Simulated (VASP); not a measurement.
# AlB2P3 (P6/mmm) in VASP: single point with PBE

Aim: the single point of AlB2P3 with PBE.

Program: VASP 6.6.1. These are calculated values, not measurements. Logs are shortened: lines on timing, memory, paths and dates and some standing lists are left out, and cuts for length are marked.

## (1) The cell of the first run

The structure is hexagonal, space group P6/mmm (No. 191). Conventional cell: a = 4.367 Å, b = 4.367 Å, c = 4.437 Å, α = 90.00°, β = 90.00°, γ = 120.00°. Within 2.9 Å of Al (site symmetry 6/mmm) lie 8 P at 2.22 to 2.52 Å. Within 2.9 Å of B (site symmetry -6m2) lie 5 P at 2.22 to 2.52 Å and 3 B at 2.52 Å. P (site symmetry -6m2) has 2 B at 2.22 Å and 3 P at 2.52 Å and 3 Al at 2.52 Å within 2.9 Å. Within 2.9 Å of P (site symmetry 6/mmm) lie 2 Al at 2.22 Å and 6 B at 2.52 Å.

## (2) Single point, PBE

Input file INCAR:

```
PREC = Accurate
ENCUT = 500
EDIFF = 1E-6
ISMEAR = 0
SIGMA = 0.1
LREAL = False
LASPH = True
NELM = 120
ALGO = Normal
ISIF = 2
LWAVE = False
LCHARG = True
GGA = PE
LELF = True
LVHAR = True
NBANDS = 21
GGA_COMPAT = False
```

Input file KPOINTS:

```
regular mesh
0
Gamma
  12 12 8
```

Input file POSCAR:

```
AlB2P3
1.0
    4.3670500657      0.0000000000      0.0000000000
   -2.1835250329      3.7819762965      0.0000000000
    0.0000000000      0.0000000000      4.4366125931
Al B P
1 2 3
Direct
    0.0000000000      0.0000000000      0.0000000000
    0.3333333333      0.6666666667      0.5000000000
    0.6666666667      0.3333333333      0.5000000000
    0.3333333333      0.6666666667      0.0000000000
    0.6666666667      0.3333333333      0.0000000000
    0.0000000000      0.0000000000      0.5000000000
```

Potentials or basis: VASP PAW PBE potentials, release 64 (Al, B, P).

On the command line:

```console
> cat potpaw_PBE.64/Al/POTCAR potpaw_PBE.64/B/POTCAR potpaw_PBE.64/P/POTCAR > POTCAR
> mpirun -np 1 vasp_std > vasp.out
```

OUTCAR:

```text
PREC = Accurate
   ENCUT = 500
   EDIFF = 1E-6
   ISMEAR = 0
   LREAL = False
   LASPH = True
   NELM = 120
   ISIF = 2
   GGA = PE

 ion  position               nearest neighbor table
   1  0.000  0.000  0.000-   6 2.22   6 2.22   4 2.52   5 2.52   5 2.52   4 2.52   5 2.52   4 2.52

   2  0.333  0.667  0.500-   4 2.22   4 2.22   6 2.52   6 2.52   6 2.52
   3  0.667  0.333  0.500-   5 2.22   5 2.22   6 2.52   6 2.52   6 2.52
   4  0.333  0.667  0.000-   2 2.22   2 2.22   5 2.52   5 2.52   1 2.52   1 2.52   1 2.52   5 2.52

   5  0.667  0.333  0.000-   3 2.22   3 2.22   4 2.52   4 2.52   1 2.52   1 2.52   1 2.52   4 2.52

   6  0.000  0.000  0.500-   1 2.22   1 2.22   3 2.52   2 2.52   3 2.52   2 2.52   3 2.52   2 2.52

  LATTYP: Found a hexagonal cell.
 ALAT       =     4.3670500657
 C/A-ratio  =     1.0159289512

  Lattice vectors:

 A1 = (   4.3670500657,   0.0000000000,   0.0000000000)
 A2 = (  -2.1835250329,   3.7819762965,   0.0000000000)
 A3 = (   0.0000000000,   0.0000000000,   4.4366125931)

Analysis of symmetry for initial positions (statically):
=====================================================================
 Subroutine PRICEL returns:
 Original cell was already a primitive cell.

 Routine SETGRP: Setting up the symmetry group for a
 hexagonal supercell.

 Subroutine GETGRP returns: Found 24 space group operations
 (whereof 24 operations were pure point group operations)
 out of a pool of 24 trial point group operations.

The static configuration has the point symmetry D_6h.

Analysis of symmetry for dynamics (positions and initial velocities):
=====================================================================
 Subroutine PRICEL returns:
 Original cell was already a primitive cell.

 Routine SETGRP: Setting up the symmetry group for a
 hexagonal supercell.

 Subroutine GETGRP returns: Found 24 space group operations
 (whereof 24 operations were pure point group operations)
 out of a pool of 24 trial point group operations.

The dynamic configuration has the point symmetry D_6h.

 Subroutine INISYM returns: Found 24 space group operations
 (whereof 24 operations are pure point group operations),
 and found     1 'primitive' translations

----------------------------------------------------------------------------------------

                                     Primitive cell

  volume of cell :      73.2754

  direct lattice vectors                    reciprocal lattice vectors
     4.367050066  0.000000000  0.000000000     0.228987528  0.132206011  0.000000000
    -2.183525033  3.781976296  0.000000000     0.000000000  0.264412022  0.000000000
     0.000000000  0.000000000  4.436612593     0.000000000  0.000000000  0.225397187

  length of vectors
     4.367050066  4.367050066  4.436612593     0.264412022  0.264412022  0.225397187

  position of ions in fractional coordinates (direct lattice)
     0.000000000  0.000000000  0.000000000
     0.333333333  0.666666667  0.500000000
     0.666666667  0.333333333  0.500000000
     0.333333333  0.666666667  0.000000000
     0.666666667  0.333333333  0.000000000
     0.000000000  0.000000000  0.500000000

  ion indices of the primitive-cell ions
   primitive index   ion index
                 1           1
                 2           2
                 3           3
                 4           4
                 5           5
                 6           6

----------------------------------------------------------------------------------------

 KPOINTS: regular mesh

Automatic generation of k-mesh.
 Grid dimensions read from file:
 generate k-points for:   12   12    8

 Generating k-lattice:

  Cartesian coordinates                     Fractional coordinates (reciprocal lattice)
     0.019082294  0.011017168  0.000000000     0.083333333  0.000000000  0.000000000
     0.000000000  0.022034335  0.000000000     0.000000000  0.083333333  0.000000000
     0.000000000  0.000000000  0.028174648     0.000000000  0.000000000  0.125000000

  Length of vectors
     0.022034335  0.022034335  0.028174648

  Shift w.r.t. Gamma in fractional coordinates (k-lattice)
     0.000000000  0.000000000  0.000000000

 Subroutine IBZKPT returns following result:
 ===========================================

 Found     95 irreducible k-points:

 Following reciprocal coordinates:
            Coordinates               Weight
  0.000000  0.000000  0.000000      1.000000
  0.083333  0.000000  0.000000      6.000000
  0.166667  0.000000  0.000000      6.000000
  0.250000  0.000000  0.000000      6.000000
  0.333333  0.000000  0.000000      6.000000
  0.416667  0.000000  0.000000      6.000000
[... 16 lines left out ...]
  0.250000  0.000000  0.125000     12.000000
  0.333333  0.000000  0.125000     12.000000
 [... further k-points ...]
   k-points           NKPTS =     95   k-points in BZ     NKDIM =     95   number of bands    NBANDS=     21
   number of dos      NEDOS =    301   number of ions     NIONS =      6
   total plane-waves  NPLWV =  32768
   dimension x,y,z NGX =    32 NGY =   32 NGZ =   32
   dimension x,y,z NGXF=    64 NGYF=   64 NGZF=   64
   ions per type =               1   2   3
   NGX,Y,Z   is equivalent  to a cutoff of  12.18, 12.18, 11.99 a.u.
   NGXF,Y,Z  is equivalent  to a cutoff of  24.36, 24.36, 23.98 a.u.
 SYSTEM =  unknown system
   PREC   = accura    normal or accurate (medium, high low for compatibility)
   ISTART =      0    job   : 0-new  1-cont  2-samecut
   ICHARG =      2    charge: 1-file 2-atom 10-const
   ISPIN  =      1    spin polarized calculation?
   LNONCOLLINEAR =      F non collinear calculations
   LSORBIT =      F    spin-orbit coupling
   LASPH  =      T    aspherical Exc in radial PAW
   ENCUT  =  500.0 eV  36.75 Ry    6.06 a.u.   7.96  7.96  8.09*2*pi/ulx,y,z
   NELM   =    120;   NELMIN=  2; NELMDL= -5     # of ELM steps
   EDIFF  = 0.1E-05   stopping-criterion for ELM
   LREAL  =      F    real-space projection
[... 7 lines left out ...]
   TEBEG  =    0.0;   TEEND  =   0.0 temperature during run
   PSTRESS=    0.0 pullay stress
   NELECT =      24.0000    total number of electrons
   NUPDOWN=      -1.0000    fix difference up-down
   EMIN   =  10.00;   EMAX   =-10.00  energy-range for DOS
   EFERMI =   0.00;   METHOD = LEGACY
   ISMEAR =     0;   SIGMA  =   0.10  broadening in eV -4-tet -1-fermi 0-gaus
   EFERMI_NEDOS =   21; number of points for ismear=-14 and -15
   IALGO  =     38    algorithm
   IMIX   =      4    mixing-type and parameters
     AMIX     =   0.40;   BMIX     =  1.00
     AMIX_MAG =   1.60;   BMIX_MAG =  1.00
  volume/ion in A,a.u.               =      12.21        82.41
  Fermi-wavevector in a.u.,A,eV,Ry     =   1.128476  2.132511 17.326456  1.273459
  Thomas-Fermi vector in A             =   2.265166
   LORBIT       =      0    0 simple, 1 ext, 2 COOP (PROOUT), +10 PAW based schemes
   GGA     = PE    functional components
   LHFCALC =     F    Hartree Fock is set to
   AEXX    =    0.0000 exact exchange contribution
   IVDW    =     0    specifies the selected vdW correction
   LEPSILON=     F    determine dielectric tensor
   LRPA    =     F    only Hartree local field effects (RPA)
 non-spin polarized calculation
 Gauss-broadening in eV      SIGMA  =   0.10
  energy-cutoff  :      500.00
  volume of cell :       73.28
 maximum number of plane-waves:      1890
 NGX is ok and might be reduce to    32

 number of electron      24.0000002 magnetization

 Free energy of the ion-electron system (eV)
  ---------------------------------------------------
  ext. energy  EPLUGINS =         0.00000000
  ---------------------------------------------------
  free energy    TOTEN  =       -28.71545586 eV

  energy without entropy =      -28.70655269  energy(sigma->0) =      -28.71100427

 E-fermi :   8.8464     XC(G=0): -11.3507

 val. band max:        8.8411860912   @ k =   0.4167   0.0833   0.3750
 cond. band min:       8.8477216867   @ k =   0.4167   0.0000   0.1250
 fundamental gap:      0.0065355955
 Fermi energy:         8.8463728457

 k-point     1 :       0.0000    0.0000    0.0000
  band No.  band energies     occupation
      1      -6.7512      2.00000
      2      -1.5112      2.00000
      3       0.9348      2.00000
      4       1.1799      2.00000
      5       3.2232      2.00000
      6       3.2232      2.00000
[... 13 lines left out ...]
     20      14.7143      0.00000
     21      14.7143      0.00000

 k-point     2 :       0.0833    0.0000    0.0000
  band No.  band energies     occupation
      1      -6.6859      2.00000
      2      -1.5241      2.00000
      3       0.5326      2.00000
      4       1.2409      2.00000
      5       2.8022      2.00000
      6       2.8331      2.00000
[... 13 lines left out ...]
     20      15.2583      0.00000
     21      15.4060      0.00000

 k-point     3 :       0.1667    0.0000    0.0000
  band No.  band energies     occupation
      1      -6.4903      2.00000
      2      -1.6104      2.00000
      3      -0.2726      2.00000
      4       1.4234      2.00000
      5       2.2986      2.00000
      6       2.3084      2.00000
[... 13 lines left out ...]
     20      15.0915      0.00000
     21      16.0509      0.00000

 k-point     4 :       0.2500    0.0000    0.0000
  band No.  band energies     occupation
      1      -6.1660      2.00000
      2      -1.9963      2.00000
      3      -0.8945      2.00000
      4       1.7251      2.00000
      5       1.8762      2.00000
      6       2.0725      2.00000
[... 13 lines left out ...]
     20      14.6578      0.00000
     21      15.1235      0.00000

 k-point     5 :       0.3333    0.0000    0.0000
  band No.  band energies     occupation
      1      -5.7165      2.00000
      2      -2.7773      2.00000
      3      -1.1036      2.00000
      4       1.5617      2.00000
      5       2.0936      2.00000
      6       2.1411      2.00000
[... 13 lines left out ...]
     20      14.7822      0.00000
     21      15.7315      0.00000

 k-point     6 :       0.4167    0.0000    0.0000
  band No.  band energies     occupation
      1      -5.1506      2.00000
      2      -3.6249      2.00000
      3      -1.1666      2.00000
      4       1.3715      2.00000
      5       2.3037      2.00000
      6       2.6608      2.00000
[... 13 lines left out ...]
     20      15.6189      0.00000
     21      15.7786      0.00000

 k-point     7 :       0.5000    0.0000    0.0000
  band No.  band energies     occupation
      1      -4.6136      2.00000
      2      -4.2635      2.00000
      3      -1.1835      2.00000
      4       1.3078      2.00000
      5       2.4880      2.00000
      6       3.1555      2.00000
[... 13 lines left out ...]
     20      14.8014      0.00000
     21      15.6691      0.00000
[... 291 lines left out ...]
      1      -6.6593      2.00000
      2      -2.0169      2.00000
      3       0.9831      2.00000
      4       1.5496      2.00000
      5       3.2980      2.00000
      6       3.2980      2.00000
[... 13 lines left out ...]
     20      15.2711      0.00000
     21      15.2711      0.00000

 k-point    21 :       0.0833    0.0000    0.1250
  band No.  band energies     occupation
      1      -6.5942      2.00000
      2      -2.0000      2.00000
      3       0.5832      2.00000
      4       1.4797      2.00000
      5       2.9183      2.00000
      6       3.1357      2.00000
[... 13 lines left out ...]
     20      15.8160      0.00000
     21      15.8924      0.00000

 k-point    22 :       0.1667    0.0000    0.1250
  band No.  band energies     occupation
      1      -6.3991      2.00000
      2      -1.9805      2.00000
      3      -0.2511      2.00000
      4       1.2937      2.00000
      5       2.3990      2.00000
      6       3.0243      2.00000
[... 13 lines left out ...]
     20      14.9961      0.00000
     21      16.0977      0.00000

 k-point    23 :       0.2500    0.0000    0.1250
  band No.  band energies     occupation
      1      -6.0759      2.00000
      2      -2.1299      2.00000
      3      -1.0016      2.00000
      4       1.1297      2.00000
      5       1.9691      2.00000
      6       3.1785      2.00000
[... 13 lines left out ...]
     20      15.1976      0.00000
     21      15.3092      0.00000

 k-point    24 :       0.3333    0.0000    0.1250
  band No.  band energies     occupation
      1      -5.6284      2.00000
      2      -2.7443      2.00000
      3      -1.2600      2.00000
      4       1.1034      2.00000
      5       1.6557      2.00000
      6       3.2920      2.00000
[... 13 lines left out ...]
     20      14.7865      0.00000
     21      16.0454      0.00000

 [... further k-points ...]
[... 5 lines left out ...]
  --------------------------------------------------------------------------------------
  -------------------------------------------------------------------------------------
  Total       -0.0924478     -0.0924478     -0.0822366      0.0000000      0.0000000      0.0000000
  in kB       -2.0213828     -2.0213828     -1.7981146      0.0000000      0.0000000      0.0000000
  external PRESSURE =      -1.9469600 kB  Pullay stress =       0.0000000 kB

 VOLUME and BASIS-vectors are now :
 -----------------------------------------------------------------------------
  energy-cutoff  :      500.00
  volume of cell :       73.28
      direct lattice vectors                 reciprocal lattice vectors
     4.367050066  0.000000000  0.000000000     0.228987528  0.132206011  0.000000000
    -2.183525033  3.781976296  0.000000000     0.000000000  0.264412022  0.000000000
     0.000000000  0.000000000  4.436612593     0.000000000  0.000000000  0.225397187

 POSITION                                       TOTAL-FORCE (eV/Angst)
 -----------------------------------------------------------------------------------
      0.00000      0.00000      0.00000        -0.000000      0.000000      0.000000
     -0.00000      2.52132      2.21831        -0.000000     -0.000000      0.000000
      2.18353      1.26066      2.21831         0.000000      0.000000      0.000000
     -0.00000      2.52132      0.00000         0.000000      0.000000      0.000000
      2.18353      1.26066      0.00000         0.000000     -0.000000      0.000000
      0.00000      0.00000      2.21831        -0.000000      0.000000      0.000000
 -----------------------------------------------------------------------------------
    total drift:                               -0.000000      0.000000     -0.000000

  FREE ENERGIE OF THE ION-ELECTRON SYSTEM (eV)
  ---------------------------------------------------
  free  energy   TOTEN  =       -28.7154558551 eV

  energy  without entropy=      -28.7065526861  energy(sigma->0) =      -28.71100427
```

Wall time 83 s (1 thread of Intel Xeon 8481C, shared host); peak memory 0.25 GiB.

Results:

```
Free energy            : -28.7155 eV
Pressure               : -0.2 GPa
Band gap on the k mesh : zero (bands 12 and 13 overlap by 3.73 eV)
```

Levels at points of the mesh, in eV from the Fermi level:
```csv
k point,band 9,band 10,band 11,band 12,band 13,band 14,band 15,band 16
"(0.00, 0.00, 0.00)",-4.83,-2.45,-1.87,-0.29,-0.29,-0.04,-0.04,0.48
"(0.50, 0.00, 0.00)",-3.01,-2.78,-1.90,0.30,1.15,1.17,2.77,2.86
"(0.00, 0.00, 0.50)",-3.40,-3.40,-3.05,-3.05,-2.29,-2.29,-0.01,0.75
"(0.50, 0.00, 0.50)",-0.96,0.31,0.48,1.44,2.07,3.09,3.42,3.46
```
